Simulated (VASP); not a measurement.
Input of a VASP 6.6.1 run:

INCAR

```
SYSTEM = MgO
PREC = Accurate
ENCUT = 840
EDIFF = 1E-6
ISMEAR = 0
SIGMA = 0.02
LREAL = .False.
LASPH = .True.
NELM = 120
ALGO = Normal
ISIF = 2
LWAVE = .False.
LCHARG = .True.
LELF = .True.
LVHAR = .True.
NBANDS = 15
GGA_COMPAT = .False.
```

The input KPOINTS:

```
Automatic mesh
0
Gamma
  10 10 10
  0 0 0
```

POSCAR

```
MgO
1.0
    0.0000000000      2.0335832187      2.0335832187
    2.0335832187      0.0000000000      2.0335832187
    2.0335832187      2.0335832187      0.0000000000
Mg O
1 1
Direct
    0.0000000000      0.0000000000      0.0000000000
    0.5000000000      0.5000000000      0.5000000000
```

Potentials or basis: VASP PAW LDA potentials, release 64 (Mg_sv, O).

The run is started by

```sh
$ cat potpaw_LDA.64/Mg_sv/POTCAR potpaw_LDA.64/O/POTCAR > POTCAR
$ mpirun -np 1 vasp_std > vasp.out
```

Task: What does it give for the pressure?

Result: 14.2 GPa.

Task: What does it give for the band gap on the k mesh?

Result: 5.76 eV.

Caveat: the cell stands under pressure. LDA gaps usually lie below the measured ones, often by a third to a half.

Timing: the LDA single point behind this (2 atoms in its input) took 30 s of wall time on one MPI rank of Intel Xeon Platinum 8259CL (Skylake/Cascade Lake). The host was shared with other jobs.
